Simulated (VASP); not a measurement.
# Si (C2/c) in VASP: further runs, part 2 of 2

VASP 6.6.1.

## 4. Single point, PBEsol

This run uses another cell than the first one, of 15.02 Å³/atom.

Input file INCAR:

```
PREC = Accurate ; ENCUT = 500
EDIFF = 1E-6 ; ISMEAR = -1
SIGMA = 0.1 ; LREAL = F
LASPH = T ; NELM = 120
ALGO = Normal ; ISIF = 2
LWAVE = F ; LCHARG = T
GGA = PS ; LELF = T
LVHAR = T ; NBANDS = 11
ISYM = 0 ; GGA_COMPAT = F
```

Input file KPOINTS:

```
regular mesh
0
Gamma
  13 13 9
```

Input file POSCAR:

```
Si
1.0
   -2.3877864872      2.3889397904      1.3163466026
    2.3889397904     -2.3877864872      1.3163466026
    2.3882560453      2.3882560453     -1.3142343257
Si
2
Direct
    0.0000163077      0.9999836923      0.0000000000
    0.7499836923      0.2500163077      0.5000000000
```

Potentials or basis: VASP PAW PBE potentials, release 64 (Si).

On the command line:

```bash
$ cat potpaw_PBE.64/Si/POTCAR > POTCAR
$ mpirun -np 1 vasp_std > vasp.out
```

OUTCAR:

```text
PREC = Accurate
   ENCUT = 500
   EDIFF = 1E-6
   ISMEAR = -1
   LREAL = F
   LASPH = T
   NELM = 120
   ISIF = 2
   GGA = PS
   ISYM = 0

 ion  position               nearest neighbor table
   1  0.000  1.000  0.000-   2 2.48   2 2.48   2 2.48   2 2.48   2 3.10   2 3.10   2 3.10   2 3.10

   2  0.750  0.250  0.500-   1 2.48   1 2.48   1 2.48   1 2.48   1 3.10   1 3.10   1 3.10   1 3.10

IMPORTANT INFORMATION: All symmetrisations will be switched off!
NOSYMM: (Re-)initialisation of all symmetry stuff for point group C_1.

----------------------------------------------------------------------------------------

                                     Primitive cell

  volume of cell :      30.0411

  direct lattice vectors                    reciprocal lattice vectors
    -2.387786487  2.388939790  1.316346603    -0.000188467  0.209159932  0.379747625
     2.388939790 -2.387786487  1.316346603     0.209159932 -0.000188467  0.379747625
     2.388256045  2.388256045 -1.314234326     0.209307330  0.209307330 -0.000183382

  length of vectors
     3.625096690  3.625096690  3.624188977     0.433539123  0.433539123  0.296005322

  position of ions in fractional coordinates (direct lattice)
     0.000016308  0.999983692  0.000000000
     0.749983692  0.250016308  0.500000000

  ion indices of the primitive-cell ions
   primitive index   ion index
                 1           1
                 2           2

----------------------------------------------------------------------------------------

 KPOINTS: regular mesh

Automatic generation of k-mesh.
 Grid dimensions read from file:
 generate k-points for:   13   13    9

 Generating k-lattice:

  Cartesian coordinates                     Fractional coordinates (reciprocal lattice)
    -0.000014497  0.016089226  0.029211356     0.076923077  0.000000000  0.000000000
     0.016089226 -0.000014497  0.029211356     0.000000000  0.076923077  0.000000000
     0.023256370  0.023256370 -0.000020376    -0.000000000 -0.000000000  0.111111111

  Length of vectors
     0.033349163  0.033349163  0.032889480

  Shift w.r.t. Gamma in fractional coordinates (k-lattice)
     0.000000000  0.000000000  0.000000000

 Subroutine IBZKPT returns following result:
 ===========================================

 Found    761 irreducible k-points:

 Following reciprocal coordinates:
            Coordinates               Weight
  0.000000  0.000000  0.000000      1.000000
  0.076923  0.000000 -0.000000      2.000000
 -0.000000 -0.076923  0.000000      2.000000
  0.153846  0.000000  0.000000      2.000000
 -0.000000 -0.153846  0.000000      2.000000
  0.230769  0.000000  0.000000      2.000000
[... 16 lines left out ...]
  0.461538  0.076923 -0.000000      2.000000
 -0.076923 -0.461538  0.000000      2.000000
 [... further k-points ...]
   k-points           NKPTS =    761   k-points in BZ     NKDIM =    761   number of bands    NBANDS=     11
   number of dos      NEDOS =    301   number of ions     NIONS =      2
   total plane-waves  NPLWV =  21952
   dimension x,y,z NGX =    28 NGY =   28 NGZ =   28
   dimension x,y,z NGXF=    56 NGYF=   56 NGZF=   56
   ions per type =               2
   NGX,Y,Z   is equivalent  to a cutoff of  12.84, 12.84, 12.84 a.u.
   NGXF,Y,Z  is equivalent  to a cutoff of  25.68, 25.68, 25.69 a.u.
 SYSTEM =  unknown system
   PREC   = accura    normal or accurate (medium, high low for compatibility)
   ISTART =      0    job   : 0-new  1-cont  2-samecut
   ICHARG =      2    charge: 1-file 2-atom 10-const
   ISPIN  =      1    spin polarized calculation?
   LNONCOLLINEAR =      F non collinear calculations
   LSORBIT =      F    spin-orbit coupling
   LASPH  =      T    aspherical Exc in radial PAW
   ENCUT  =  500.0 eV  36.75 Ry    6.06 a.u.   6.61  6.61  6.61*2*pi/ulx,y,z
   NELM   =    120;   NELMIN=  2; NELMDL= -5     # of ELM steps
   EDIFF  = 0.1E-05   stopping-criterion for ELM
   LREAL  =      F    real-space projection
   EDIFFG = 0.1E-04   stopping-criterion for IOM
   NSW    =      0    number of steps for IOM
   IBRION =     -1    ionic relax: 0-MD 1-quasi-New 2-CG
   NFREE  =      0    steps in history (QN), initial steepest desc. (CG)
   ISIF   =      2    stress and relaxation
   ISYM   =      0    0-nonsym 1-usesym 2-fastsym
   POTIM  = 0.5000    time-step for ionic-motion
   TEBEG  =    0.0;   TEEND  =   0.0 temperature during run
   PSTRESS=    0.0 pullay stress
   NELECT =       8.0000    total number of electrons
   NUPDOWN=      -1.0000    fix difference up-down
   EMIN   =  10.00;   EMAX   =-10.00  energy-range for DOS
   EFERMI =   0.00;   METHOD = LEGACY
   ISMEAR =    -1;   SIGMA  =   0.10  broadening in eV -4-tet -1-fermi 0-gaus
   EFERMI_NEDOS =   21; number of points for ismear=-14 and -15
   IALGO  =     38    algorithm
   IMIX   =      4    mixing-type and parameters
     AMIX     =   0.40;   BMIX     =  1.00
     AMIX_MAG =   1.60;   BMIX_MAG =  1.00
  volume/ion in A,a.u.               =      15.02       101.36
  Fermi-wavevector in a.u.,A,eV,Ry     =   1.053253  1.990360 15.093517  1.109342
  Thomas-Fermi vector in A             =   2.188368
   LORBIT       =      0    0 simple, 1 ext, 2 COOP (PROOUT), +10 PAW based schemes
   GGA     = PS    functional components
   LHFCALC =     F    Hartree Fock is set to
   AEXX    =    0.0000 exact exchange contribution
   IVDW    =     0    specifies the selected vdW correction
   LEPSILON=     F    determine dielectric tensor
   LRPA    =     F    only Hartree local field effects (RPA)
 non-spin polarized calculation
  energy-cutoff  :      500.00
  volume of cell :       30.04
 maximum number of plane-waves:       777
   NGX = 13   NGY = 13   NGZ = 13

 number of electron       7.9999999 magnetization

 Free energy of the ion-electron system (eV)
  ---------------------------------------------------
  ext. energy  EPLUGINS =         0.00000000
  ---------------------------------------------------
  free energy    TOTEN  =       -11.13605824 eV

  energy without entropy =      -11.11115434  energy(sigma->0) =      -11.12360629

 E-fermi :   9.2884     XC(G=0): -11.0309

 val. band max:        9.2765524675   @ k =   0.0000   0.4615  -0.3333
 cond. band min:       9.2916271003   @ k =  -0.4615   0.2308   0.3333
 fundamental gap:      0.0150746328
 Fermi energy:         9.2884495207

 k-point     1 :       0.0000    0.0000    0.0000
  band No.  band energies     occupation
      1      -4.5825      2.00000
      2       6.7602      2.00000
      3       6.7644      2.00000
      4       7.2901      2.00000
      5      10.7381      0.00000
      6      16.9314      0.00000
      7      18.2605      0.00000
      8      18.2617      0.00000
      9      18.7229      0.00000
     10      19.4855      0.00000
     11      20.0085      0.00000

 k-point     2 :       0.0769    0.0000   -0.0000
  band No.  band energies     occupation
      1      -4.4223      2.00000
      2       6.2262      2.00000
      3       6.6906      2.00000
      4       8.0995      1.99999
      5      11.1040      0.00000
      6      15.9756      0.00000
      7      16.7529      0.00000
      8      17.9899      0.00000
      9      18.0407      0.00000
     10      19.2409      0.00000
     11      21.0185      0.00000

 k-point     3 :      -0.0000   -0.0769    0.0000
  band No.  band energies     occupation
      1      -4.4223      2.00000
      2       6.2262      2.00000
      3       6.6906      2.00000
      4       8.0995      1.99999
      5      11.1040      0.00000
      6      15.9756      0.00000
      7      16.7529      0.00000
      8      17.9899      0.00000
      9      18.0407      0.00000
     10      19.2409      0.00000
     11      21.0179      0.00000
[... 267 lines left out ...]
 k-point    23 :       0.4615    0.0769   -0.0000
  band No.  band energies     occupation
      1       1.4840      2.00000
      2       2.7882      2.00000
      3       6.0623      2.00000
      4       7.4401      2.00000
      5       8.5771      1.99837
      6      10.9590      0.00000
      7      13.0574      0.00000
      8      15.6585      0.00000
      9      18.2015      0.00000
     10      20.3418      0.00000
     11      21.1944      0.00000

 k-point    24 :      -0.0769   -0.4615    0.0000
  band No.  band energies     occupation
      1       1.4840      2.00000
      2       2.7882      2.00000
      3       6.0623      2.00000
      4       7.4401      2.00000
      5       8.5771      1.99837
      6      10.9590      0.00000
      7      13.0574      0.00000
      8      15.6585      0.00000
      9      18.2015      0.00000
     10      20.3418      0.00000
     11      21.1944      0.00000

 [... further k-points ...]

------------------------ aborting loop because EDIFF is reached ----------------------------------------

  FORCE on cell =-STRESS in cart. coord.  units (eV):
  Direction    XX          YY          ZZ          XY          YZ          ZX
  --------------------------------------------------------------------------------------
  -------------------------------------------------------------------------------------
  Total        0.0268440      0.0268457      0.0209612     -0.0004578     -0.0007443     -0.0007443
  in kB        1.4316678      1.4317587      1.1179220     -0.0244141     -0.0396982     -0.0396977
  external PRESSURE =       1.3271162 kB  Pullay stress =       0.0000000 kB

 VOLUME and BASIS-vectors are now :
 -----------------------------------------------------------------------------
  energy-cutoff  :      500.00
  volume of cell :       30.04
      direct lattice vectors                 reciprocal lattice vectors
    -2.387786487  2.388939790  1.316346603    -0.000188467  0.209159932  0.379747625
     2.388939790 -2.387786487  1.316346603     0.209159932 -0.000188467  0.379747625
     2.388256045  2.388256045 -1.314234326     0.209307330  0.209307330 -0.000183382

 POSITION                                       TOTAL-FORCE (eV/Angst)
 -----------------------------------------------------------------------------------
      2.38886     -2.38771      1.31635        -0.000086      0.000087     -0.000000
      0.00060      2.38881      0.65923         0.000086     -0.000087      0.000000
 -----------------------------------------------------------------------------------
    total drift:                                0.000000     -0.000000      0.000000

  FREE ENERGIE OF THE ION-ELECTRON SYSTEM (eV)
  ---------------------------------------------------
  free  energy   TOTEN  =       -11.1360582433 eV

  energy  without entropy=      -11.1111543445  energy(sigma->0) =      -11.12360629
```

OSZICAR:

```text
N       E                     dE             d eps       ncg     rms          rms(c)
DAV:   1     0.313021205121E+01    0.31302E+01   -0.32896E+03 16798   0.562E+02
DAV:   2    -0.107739174647E+02   -0.13904E+02   -0.13366E+02 21884   0.818E+01
DAV:   3    -0.111686630168E+02   -0.39475E+00   -0.39175E+00 21494   0.107E+01
DAV:   4    -0.111702898510E+02   -0.16268E-02   -0.16266E-02 19949   0.867E-01
DAV:   5    -0.111702969612E+02   -0.71102E-05   -0.71101E-05 21035   0.520E-02    0.431E+00
DAV:   6    -0.111491332652E+02    0.21164E-01   -0.36724E-03 19208   0.290E-01    0.247E+00
DAV:   7    -0.111361396810E+02    0.12994E-01   -0.79821E-03 18511   0.445E-01    0.203E-01
DAV:   8    -0.111360651537E+02    0.74527E-04   -0.36530E-04 20487   0.110E-01    0.383E-02
DAV:   9    -0.111360588176E+02    0.63361E-05   -0.12576E-05 20002   0.207E-02    0.139E-02
DAV:  10    -0.111360582433E+02    0.57432E-06   -0.11960E-06 13544   0.586E-03
   1 F= -.11136058E+02 E0= -.11123606E+02  d E =-.249039E-01
```

Run time: 3.5 min. Hardware: 1 thread of Intel Xeon 8481C, shared host; peak memory 0.3 GiB.

Results:

| Quantity | Value |
| --- | --- |
| Free energy | -11.1361 eV |
| Pressure | 0.1 GPa |
| Band gap on the k mesh | zero (bands 4 and 5 overlap by 6.16 eV) |

Caveat: the PAW data sets were made with another functional, which shifts forces and pressure a little.

## 5. The runs side by side

| cell | k mesh | cutoff (eV) | gap on the mesh (eV) | pressure (GPa) |
| --- | --- | --- | --- | --- |
| a = 3.765, b = 3.765, c = 3.764 Å, angles 97.6, 97.6, 137.4°, 2 atoms | 15 × 15 × 11 | 520 | none | -10.1 |
| a = 3.625, b = 3.625, c = 3.624 Å, angles 97.6, 97.6, 137.4°, 2 atoms | 22 × 22 × 15 | 520 | none | 0.2 |
| a = 3.625, b = 3.625, c = 3.624 Å, angles 97.6, 97.6, 137.4°, 2 atoms | 13 × 13 × 9 | 500 | none | 0.1 |

Alike in all rows: task single point; level PBEsol; potentials or basis VASP PAW PBE potentials, release 64 (Si); no spin polarisation; smearing fermi-dirac 0.1 eV.

Caveats: the PAW data sets were made with another functional, which shifts forces and pressure a little; the cell stands under tension (at least some runs).

Absolute energies hang on the potentials; compare differences alone.
